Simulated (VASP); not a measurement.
# LiF (Pm-3m) in VASP: G0W0 quasiparticle levels with PBE

Aim: the G0W0 quasiparticle levels of LiF with PBE.

All numbers are computed with VASP 6.6.1; they aren't measurements. Logs are shortened: lines on timing, memory, paths and dates and some standing lists are left out, and cuts for length are marked.

## (1) The cell of the first run

It takes space group Pm-3m (No. 221, cubic). Conventional cell: a = 2.516 Å, b = 2.516 Å, c = 2.516 Å, α = 90.00°, β = 90.00°, γ = 90.00°. Li (site symmetry m-3m) has 8 F at 2.18 Å and 6 Li at 2.52 Å within 2.9 Å. F (site symmetry m-3m) has 8 Li at 2.18 Å and 6 F at 2.52 Å within 2.9 Å.

## (2) G0W0 quasiparticle levels, PBE

The input, POSCAR:

```
LiF
1.0
    2.5162584520      0.0000000000      0.0000000000
    0.0000000000      2.5162584520      0.0000000000
    0.0000000000      0.0000000000      2.5162584520
Li F
1 1
Direct
    0.0000000000      0.0000000000      0.0000000000
    0.5000000000      0.5000000000      0.5000000000
```

The input, INCAR.step1:

```
SYSTEM = LiF
PREC = Accurate
ENCUT = 500
EDIFF = 1E-8
ISMEAR = 0
SIGMA = 0.01
LREAL = .False.
LASPH = .True.
NELM = 80
ALGO = Normal
LWAVE = .True.
LCHARG = .False.
GGA = PE
```

The input, INCAR.step2:

```
SYSTEM = LiF
PREC = Accurate
ENCUT = 500
EDIFF = 1E-8
ISMEAR = 0
SIGMA = 0.01
LREAL = .False.
LASPH = .True.
NELM = 1
ALGO = Exact
LWAVE = .True.
LCHARG = .False.
GGA = PE
NBANDS = 122
LOPTICS = .True.
ISTART = 1
```

The input, INCAR.step3:

```
SYSTEM = LiF
PREC = Accurate
ENCUT = 500
EDIFF = 1E-8
ISMEAR = 0
SIGMA = 0.01
LREAL = .False.
LASPH = .True.
ALGO = EVGW0
LWAVE = .False.
LCHARG = .False.
GGA = PE
NELMGW = 1
NBANDS = 122
ENCUTGW = 200
NOMEGA = 96
PRECFOCK = Fast
ISTART = 1
NBANDSGW = 12
OMEGAMAX = 20
```

The input, KPOINTS:

```
Automatic mesh
0
Gamma
  6 6 6
  0 0 0
```

Potentials or basis: VASP PAW PBE potentials, release 64 (Li_GW, F_GW).

Command:

```
> cat potpaw_PBE.64/Li_GW/POTCAR potpaw_PBE.64/F_GW/POTCAR > POTCAR
> cp INCAR.step1 INCAR
> mpirun -np 1 vasp_std > vasp.out
> cp INCAR.step2 INCAR
> mpirun -np 1 vasp_std > vasp.out
> cp INCAR.step3 INCAR
> mpirun -np 1 vasp_std > vasp.out
```

OUTCAR:

```text
SYSTEM = LiF
   PREC = Accurate
   ENCUT = 500
   EDIFF = 1E-8
   ISMEAR = 0
   LREAL = .False.
   LASPH = .True.
   GGA = PE
   NELMGW = 1
   ENCUTGW = 200
   PRECFOCK = Fast
   ISTART = 1

 ion  position               nearest neighbor table
   1  0.000  0.000  0.000-   2 2.18   2 2.18   2 2.18   2 2.18   2 2.18   2 2.18   2 2.18   2 2.18

   2  0.500  0.500  0.500-   1 2.18   1 2.18   1 2.18   1 2.18   1 2.18   1 2.18   1 2.18   1 2.18

  LATTYP: Found a simple cubic cell.
 ALAT       =     2.5162584520

  Lattice vectors:

 A1 = (   2.5162584520,   0.0000000000,   0.0000000000)
 A2 = (   0.0000000000,   2.5162584520,   0.0000000000)
 A3 = (   0.0000000000,   0.0000000000,   2.5162584520)

Analysis of symmetry for initial positions (statically):
=====================================================================
 Subroutine PRICEL returns:
 Original cell was already a primitive cell.

 Routine SETGRP: Setting up the symmetry group for a
 simple cubic supercell.

 Subroutine GETGRP returns: Found 48 space group operations
 (whereof 48 operations were pure point group operations)
 out of a pool of 48 trial point group operations.

The static configuration has the point symmetry O_h .

Analysis of symmetry for dynamics (positions and initial velocities):
=====================================================================
 Subroutine PRICEL returns:
 Original cell was already a primitive cell.

 Routine SETGRP: Setting up the symmetry group for a
 simple cubic supercell.

 Subroutine GETGRP returns: Found 48 space group operations
 (whereof 48 operations were pure point group operations)
 out of a pool of 48 trial point group operations.

The dynamic configuration has the point symmetry O_h .

 Subroutine INISYM returns: Found 48 space group operations
 (whereof 48 operations are pure point group operations),
 and found     1 'primitive' translations

----------------------------------------------------------------------------------------

                                     Primitive cell

[... 83 lines left out ...]
   ENCUT  =  500.0 eV  36.75 Ry    6.06 a.u.   4.59  4.59  4.59*2*pi/ulx,y,z
   NELM   =     60;   NELMIN=  2; NELMDL=  0     # of ELM steps
   EDIFF  = 0.1E-07   stopping-criterion for ELM
   LREAL  =      F    real-space projection
   EDIFFG = 0.1E-06   stopping-criterion for IOM
   NSW    =      0    number of steps for IOM
   IBRION =     -1    ionic relax: 0-MD 1-quasi-New 2-CG
   NFREE  =      0    steps in history (QN), initial steepest desc. (CG)
   ISIF   =      0    stress and relaxation
   ISYM   =      3    0-nonsym 1-usesym 2-fastsym
   POTIM  = 0.5000    time-step for ionic-motion
   TEBEG  =    0.0;   TEEND  =   0.0 temperature during run
   PSTRESS=    0.0 pullay stress
   NELECT =       8.0000    total number of electrons
   NUPDOWN=      -1.0000    fix difference up-down
   EMIN   =  10.00;   EMAX   =-10.00  energy-range for DOS
   EFERMI =   0.00;   METHOD = LEGACY
   ISMEAR =     0;   SIGMA  =   0.01  broadening in eV -4-tet -1-fermi 0-gaus
   EFERMI_NEDOS =   21; number of points for ismear=-14 and -15
   IALGO  =     38    algorithm
   IMIX   =      4    mixing-type and parameters
     AMIX     =   0.40;   BMIX     =  1.00
     AMIX_MAG =   1.60;   BMIX_MAG =  1.00
  volume/ion in A,a.u.               =       7.97        53.76
  Fermi-wavevector in a.u.,A,eV,Ry     =   1.301217  2.458943 23.036902  1.693165
  Thomas-Fermi vector in A             =   2.432365
   LORBIT       =      0    0 simple, 1 ext, 2 COOP (PROOUT), +10 PAW based schemes
   GGA     = PE    functional components
   LHFCALC =     T    Hartree Fock is set to
   PRECFOCK=fast      Normal, Fast or Accurate (Low or Medium for compatibility)
   ENCUT4O =  -1.0   cutoff for four orbital integrals eV
   NKREDX  =     1    reduce k-point grid by
   NKREDY  =     1    reduce k-point grid by
   NKREDZ  =     1    reduce k-point grid by
   AEXX    =    1.0000 exact exchange contribution
   HFSCREEN=    0.0000 screening length (either q_TF or 0.3 A-1)
   HFSCREENC=   0.0000 screening length for correlation (either q_TF or 0.3 A-1)
   ENCUTFOCK=  -1.0 apply spherical cutoff to Coloumb kernel
   IVDW    =     0    specifies the selected vdW correction
   LEPSILON=     F    determine dielectric tensor
   LRPA    =     F    only Hartree local field effects (RPA)
   LRPAFORCE           =     F    calculate RPA forces
   ENCUTGW             = 200.0    cutoff for response function in eV
   ENCUTGWSOFT         = 160.0    soft cutoff for Coulomb kernel in GW response function in eV
   ENCUTLF             =  -1.0    cutoff for local field effects
   NELMGW              =     1    number of iterations in solving QP/BSE equation
   NELMHF              =     1    number of iterations in the inner HF iteration
   NKREDLFX            =     1    NKREDLFY  =   1   NKREDLFZ  =   1
 non-spin polarized calculation
 Gauss-broadening in eV      SIGMA  =   0.01
  energy-cutoff  :      500.00
  volume of cell :       15.93
 maximum number of plane-waves:       437
  NGX = 12; NGY = 12; NGZ = 12
   NGX =  9   NGY =  9   NGZ =  9
 maximum number of plane-waves:       110

 QP shifts <psi_nk| G(iteration)W_0 |psi_nk>: iteration 1
 for sc-GW calculations column KS-energies equals QP-energies in previous step
 and V_xc(KS)=  KS-energies - (<T + V_ion + V_H > + <T+V_H+V_ion>^1  + <V_x>^1)

 k-point   1 :       0.0000    0.0000    0.0000
  band No.  KS-energies  QP-energies   sigma(KS)   V_xc(KS)     V^pw_x(r,r')   Z            occupation Imag(sigma)

      1     -22.8467     -27.4832     -27.7253     -22.1185     -36.3525       0.8270       2.0000       1.0203
      2      -2.5315      -5.0792     -25.7450     -22.5618     -30.3075       0.8004       2.0000       0.0561
      3      -2.5315      -5.0792     -25.7450     -22.5618     -30.3075       0.8004       2.0000       0.0561
      4      -2.5315      -5.0792     -25.7450     -22.5618     -30.3075       0.8004       2.0000       0.0561
      5       6.1030       7.7104      -8.6753     -10.5078      -5.5548       0.8772       0.0000      -0.0380
      6      17.3550      18.7887      -6.5583      -8.2250      -2.7645       0.8603       0.0000      -0.0650
      7      17.3550      18.7887      -6.5583      -8.2250      -2.7645       0.8603       0.0000      -0.0650
      8      19.6889      22.0384      -6.7410      -9.5837      -2.6612       0.8265       0.0000      -0.0954
      9      19.6889      22.0384      -6.7410      -9.5837      -2.6612       0.8265       0.0000      -0.0954
     10      19.6889      22.0384      -6.7410      -9.5837      -2.6612       0.8265       0.0000      -0.0954
     11      37.5097      40.0054      -7.4343     -10.2985      -3.0590       0.8713       0.0000      -0.6498
     12      37.5097      40.0054      -7.4343     -10.2985      -3.0590       0.8713       0.0000      -0.6498
[... 292 lines left out ...]
      1     -21.2389     -25.9007     -29.3216     -23.8050     -37.8351       0.8451       2.0000       1.0663
      2      -4.2271      -7.0290     -24.4712     -20.9476     -29.1222       0.7952       2.0000       0.0576
      3      -4.2271      -7.0290     -24.4712     -20.9476     -29.1222       0.7952       2.0000       0.0576
      4      -4.2271      -7.0290     -24.4712     -20.9476     -29.1222       0.7952       2.0000       0.0576
      5       9.4493      11.1713      -5.4981      -7.4393      -2.1640       0.8871       0.0000      -0.0357
      6       9.4493      11.1713      -5.4981      -7.4393      -2.1640       0.8871       0.0000      -0.0357
      7       9.4493      11.1713      -5.4981      -7.4393      -2.1640       0.8871       0.0000      -0.0357
      8      23.1038      25.3982     -11.0293     -13.7761      -6.1964       0.8353       0.0000      -0.4879
      9      23.1038      25.3982     -11.0293     -13.7761      -6.1964       0.8353       0.0000      -0.4879
     10      23.1038      25.3982     -11.0293     -13.7761      -6.1964       0.8353       0.0000      -0.4879
     11      24.6017      26.2759      -5.4490      -7.4696      -0.8960       0.8286       0.0000      -0.3955
     12      40.6391      45.0394     -10.0197     -13.9149      -5.0820       1.1297       0.0000      -1.5702
```

OUTCAR.step1:

```text
SYSTEM = LiF
   PREC = Accurate
   ENCUT = 500
   EDIFF = 1E-8
   ISMEAR = 0
   LREAL = .False.
   LASPH = .True.
[... 434 lines left out ...]
      0.00000      0.00000      0.00000         0.000000      0.000000      0.000000
      1.25813      1.25813      1.25813         0.000000      0.000000      0.000000
 -----------------------------------------------------------------------------------
    total drift:                                0.000000     -0.000000      0.000000

  FREE ENERGIE OF THE ION-ELECTRON SYSTEM (eV)
  ---------------------------------------------------
  free  energy   TOTEN  =        -9.0258812494 eV

  energy  without entropy=       -9.0258812494  energy(sigma->0) =       -9.02588125
```

OUTCAR.step2:

```text
SYSTEM = LiF
   PREC = Accurate
   ENCUT = 500
   EDIFF = 1E-8
[... 930 lines left out ...]
  --------------------------------------------------------------------------------------------------------------
     0.00000     2.16845     2.16845     2.16845     0.00000    -0.00000    -0.00000
     3.00187     2.22536     2.22536     2.22536     0.00000    -0.00000    -0.00000
     6.00375     2.46779     2.46779     2.46779     0.00000    -0.00000    -0.00000
     9.00562     3.42537     3.42537     3.42537     0.00000    -0.00000     0.00000
    12.00750     1.74083     1.74083     1.74083    -0.00000    -0.00000    -0.00000
    15.00937     1.73494     1.73494     1.73494    -0.00000    -0.00000    -0.00000
[... 92 lines left out ...]
   294.18371     0.99242     0.99242     0.99242    -0.00000     0.00000     0.00000
   297.18559     0.99258     0.99258     0.99258    -0.00000     0.00000     0.00000
```

Wall time 3.9 min (1 thread of Intel Xeon Platinum 8559C (Emerald Rapids), shared host); peak memory 0.43 GiB.

Results:

| Property | Result |
| --- | --- |
| Quasiparticle gap | 11.95 eV |
| Least direct quasiparticle gap | 12.79 eV |
| Band gap of the starting levels on the mesh | 7.90 eV |
| Least direct gap of the starting levels on the mesh | 8.63 eV |

Caveat: the k points lie up to 0.42 Å⁻¹ apart; bands, screening cutoff and mesh are small and nothing is extrapolated, so the quasiparticle values aren't converged; the structure was generated, so it needn't be the stable form of LiF.
